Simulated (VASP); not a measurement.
## SnS: single point with HSE06

The system is SnS.

```xyz
2
Lattice="0.0000 2.9000 2.9000 2.9000 0.0000 2.9000 2.9000 2.9000 0.0000" Properties=species:S:1:pos:R:3 pbc="T T T"
Sn    2.9000    2.9000    2.9000
S     0.0000    0.0000    0.0000
```

```
Program             : VASP 6.6.1
Task                : single point
Functional          : HSE06
Potentials or basis : VASP PAW PBE potentials, release 64 (Sn_d, S)
Cutoff              : 520 eV
k mesh              : 6 × 6 × 6
Occupations         : gaussian, width 0.02 eV
Spin                : spin-orbit coupling, no magnetisation
```

| Quantity | Value |
| --- | --- |
| Pressure | -0.4 GPa |
| Valence electrons inside the program's atomic spheres | Sn 12.06; S 3.68 |

Run time: 24 min on 4 MPI ranks on Intel(R) Xeon(R) 6975P-C (Granite Rapids) (shared host), peak memory 0.43 GiB a rank.

Caveat: the PAW data sets were made with another functional, which shifts forces and pressure a little.
